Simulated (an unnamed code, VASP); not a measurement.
**Tl in VASP and in the unnamed code**

Contents of INCAR:

```
ALGO = Normal
EDIFF = 1E-6
ENCUT = 520
GGA = CA
ISIF = 2
ISMEAR = -1
LASPH = True
LCHARG = False
LREAL = False
LWAVE = False
NBANDS = 12
NELM = 80
PREC = Accurate
SIGMA = 0.1
```

KPOINTS

```
k-points
0
Gamma
  13 13 13
```

The input POSCAR:

```
Tl
1.0
    0.0000000000      2.2852122498      2.2852122498
    2.2852122498      0.0000000000      2.2852122498
    2.2852122498      2.2852122498      0.0000000000
Tl
1
Direct
    0.0000000000      0.0000000000      0.0000000000
```

Input for the unnamed code:

```yaml
crystal:
  lattice:
    - [0.0, 2.2852122498, 2.2852122498]
    - [2.2852122498, 0.0, 2.2852122498]
    - [2.2852122498, 2.2852122498, 0.0]
  atoms:
    - { symbol: Tl, position: [0.0, 0.0, 0.0] }
hamiltonian:
  xc: lda
  pseudopotentials:
    kind: paw
    paw:
      Tl: "pseudopotentials/Tl.paw"
basis:
  ecutwfc: 420
  fft_grid_basis: typed
kpoints:
  mp_grid: { grid: [13, 13, 13], shift: [0, 0, 0] }
magnetization:
  spin_polarized: false
scf:
  occupations: { method: fermi_dirac, width: 0.1 }
  lower_state_search: "off"
output:
  stress: true
  write_density: true
  write_potential: true
  elf: true
  volumetric_format: npy
```

Alike in both runs: task single point; functional LDA; k mesh 13 × 13 × 13; occupations fermi-dirac, width 0.1 eV; no spin polarisation.

|  | VASP | unnamed code |
| --- | --- | --- |
| version | VASP 6.6.1 | unnamed code |
| potentials or method | VASP PAW LDA potentials, release 64 (Tl_d), cutoff 520 eV | plane waves (420 eV) with PAW, scalar-relativistic |
| valence electrons in the cell | 13 | 13 |

|  | VASP | unnamed code | unnamed code less VASP |
| --- | --- | --- | --- |
| pressure (GPa) | 8.0 | 7.8 | -0.19 |

LDA's correlation is that of Perdew and Zunger in VASP and of Perdew and Wang (1992) in the unnamed code.

Neither program's run includes spin-orbit coupling.

Time and hardware:

|  | VASP | unnamed code |
| --- | --- | --- |
| wall time | not given | 1.1 s |
| run on | 1 core | 2 threads |
| processor | AMD EPYC 7R13 (Zen 3) | Arm Neoverse V1 |
| launch command | `mpirun -np 1 vasp_std > vasp.out` | `dft run input.yaml --threads 2 --pin off --max-ram 5120MiB --backend cpu --events-out ev --progress --plain --runs-dir out` |

Each run was timed once on a host shared with other jobs, which can slow it. A time includes anything else that the run computed. The unnamed code was a development build.
